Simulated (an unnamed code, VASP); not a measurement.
## One calculation of Si3BTe2, two programs

The input INCAR:

```
SYSTEM = Si3BTe2
PREC = Accurate
ENCUT = 520
EDIFF = 1E-6
ISMEAR = 0
SIGMA = 0.1
LREAL = .FALSE.
LASPH = .TRUE.
NELM = 100
ALGO = Normal
ISIF = 2
LWAVE = .FALSE.
LCHARG = .FALSE.
GGA = PE
NBANDS = 22
```

The input KPOINTS:

```
regular mesh
0
G
  3 3 6
  0 0 0
```

File POSCAR:

```
Si3BTe2
1.0
    6.2920837200      0.0000000000      0.0000000000
   -3.1460418600      5.4491043400      0.0000000000
    0.0000000000      0.0000000000      3.4890465400
Si B Te
3 1 2
Direct
    0.5000000000      0.0000000000      0.5000000000
    0.5000000000      0.5000000000      0.5000000000
    0.0000000000      0.5000000000      0.5000000000
    0.0000000000      0.0000000000      0.0000000000
    0.3333333300      0.6666666700      0.0000000000
    0.6666666700      0.3333333300      0.0000000000
```

Input for the unnamed code:

```yaml
crystal:
  lattice:
    - [6.29208372, 0.0, 0.0]
    - [-3.14604186, 5.44910434, 0.0]
    - [0.0, 0.0, 3.48904654]
  atoms:
    - { symbol: Si, position: [0.5, 0.0, 0.5] }
    - { symbol: Si, position: [0.5, 0.5, 0.5] }
    - { symbol: Si, position: [0.0, 0.5, 0.5] }
    - { symbol: B, position: [0.0, 0.0, 0.0] }
    - { symbol: Te, position: [0.33333333, 0.66666667, 0.0] }
    - { symbol: Te, position: [0.66666667, 0.33333333, 0.0] }
basis:
  ecutwfc: 420
kpoints:
  mp_grid: { grid: [3, 3, 6] }
hamiltonian:
  xc: pbe
scf:
  occupations: { method: gaussian, width: 0.1 }
  lower_state_search: "off"
output:
  forces: true
  stress: true
  eigenvalues: true
```

Change from the starting cell: species swapped into the LuB2Ru3 type (P6/mmm, No. 191).

Alike in both runs: task single point; functional PBE; k mesh 3 × 3 × 6; occupations gaussian, width 0.1 eV; no spin polarisation.

```csv
,VASP,unnamed code
version,VASP 6.6.1,unnamed code
potentials or method,"VASP PAW PBE potentials, release 64 (Si, B, Te)","scalar-relativistic, plane waves, PAW"
plane-wave cutoff (eV),520,420
valence electrons in the cell,27,47
```

|  | VASP | unnamed code | unnamed code less VASP |
| --- | --- | --- | --- |
| gap on the k mesh at the Fermi level (eV) | none | none | - |
| pressure (GPa) | 22.6 | 22.4 | -0.19 |
| traceless stress, the component that is largest in VASP (GPa) | 9.78 | 9.83 | +0.053 |

A gap of «none» marks a metal or a gap that the smearing closes. With one functional, cell and mesh, what is left measures potentials, basis and numerics. VASP's potentials hold 27 valence electrons a cell and the unnamed code's 47, so a difference there can come from the potentials and not from the codes.

The k mesh is coarse, so the values compare programs but aren't converged. Neither program's run includes spin-orbit coupling.

Run times:

|  | unnamed code | VASP |
| --- | --- | --- |
| wall time | 2.5 s | not given |
| run on | 1 thread | 1 core |
| processor | Intel Xeon 6975P-C (Granite Rapids) | AMD EPYC 9R45 (Zen 5) |
| launch command | `dft run input.yaml --threads 1 --pin off --max-ram 2560MiB --backend cpu --events-out ev --progress --plain --runs-dir out` | `mpirun -np 1 vasp_std > vasp.out` |

Each time is that of a single run on a shared host, so it is rough. A run may also have computed things that aren't shown. The unnamed code was a development build.
